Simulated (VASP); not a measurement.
Al2InN3, 12 atoms in the cell. The structure is orthorhombic, space group Cmc2_1 (No. 36). The conventional cell has a = 9.760 Å, b = 5.611 Å, c = 5.199 Å, α = 90.00°, β = 90.00°, γ = 90.00°. Within 2.5 Å of Al (site symmetry 1) lie 4 N at 1.89 to 1.90 Å. Within 2.9 Å of In (site symmetry m) lie 4 N at 2.16 to 2.19 Å. N (site symmetry 1) has 3 Al at 1.89 to 1.90 Å and 1 In at 2.16 Å within 2.5 Å. Within 2.5 Å of N (site symmetry m) lie 2 Al at 1.89 Å and 2 In at 2.17 to 2.19 Å. 

| Item | Value |
| --- | --- |
| Program | VASP 6.6.1 |
| Task | single point |
| Functional | PBE |
| Potentials or basis | VASP PAW PBE potentials, release 64 (Al, In_d, N) |
| Cutoff | 520 eV |
| k mesh | 8 × 8 × 8 |
| Occupations | gaussian, width 0.05 eV |
| Spin | no spin polarisation |
| Dipole correction | no |
| Further INCAR settings | ALGO = Normal; EDIFF = 1e-07; NBANDS = 46 |

Potentials or basis: VASP PAW PBE potentials, release 64 (Al, In_d, N).

The run is started by

```console
$ cat potpaw_PBE.64/Al/POTCAR potpaw_PBE.64/In_d/POTCAR potpaw_PBE.64/N/POTCAR > POTCAR
$ mpirun -np 1 vasp_std > vasp.out
```

Hardware: 1 thread of Intel Xeon 8481C (shared host).

Problem. Estimate the wall time of this run.

Solution. Wall time 18 min on 1 thread of Intel Xeon 8481C, on a shared host, peak memory 0.62 GiB. Counts: scf iterations 17, k points 105.
